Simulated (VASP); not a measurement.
## Y3As2 (an interface model): single point with PBE+D3(BJ)

Y3As2 (an interface model):

```xyz
5
Lattice="3.5709 0.0000 0.0000 -1.7854 3.0925 0.0000 0.0000 0.0000 23.9178" Properties=species:S:1:pos:R:3 pbc="T T T"
Y     1.7854    1.0308    7.0000
Y     0.0000    2.0617    9.7825
Y     1.7854    1.0308   12.6232
As    1.7854    1.0308   15.5230
As    0.0000    2.0617   16.9256
```

| Item | Value |
| --- | --- |
| Program | VASP 6.6.1 |
| Task | single point |
| Functional | PBE |
| Dispersion | D3(BJ) |
| Potentials or basis | VASP PAW PBE potentials, release 64 (Y_sv, As) |
| Cutoff | 400 eV |
| k mesh | 12 × 12 × 1 |
| Occupations | methfessel-paxton, width 0.1 eV |
| Spin | no spin polarisation |
| Dipole correction | yes |
| Further INCAR settings | ALGO = Normal; EDIFF = 1e-06; NBANDS = 30; NELMDL = -8 |

| Quantity | Value |
| --- | --- |
| Largest force | 0.071 eV/Å |
| Band gap on the k mesh | zero (an odd number of electrons rules out a gap without spin polarisation) |
| Dispersion energy per atom | -0.294 eV |

Forces on the atoms (eV/Å):
```
Y    0.000  0.000  0.009
Y    0.000  0.000 -0.003
Y    0.000  0.000 -0.006
As   0.000  0.000 -0.070
As   0.000  0.000  0.071
```

Levels at points of the mesh, in eV from the Fermi level:
| k point | band 20 | band 21 | band 22 | band 23 | band 24 | band 25 |
| --- | --- | --- | --- | --- | --- | --- |
| (0.00, 0.00, 0.00) | -1.07 | 0.15 | 0.86 | 0.97 | 1.63 | 1.66 |
| (0.50, 0.00, 0.00) | -1.23 | -0.49 | -0.25 | 0.44 | 0.66 | 0.85 |

Wall time 5.7 min on 1 thread of Intel Xeon 8481C, with other jobs on the host, peak memory 0.36 GiB.
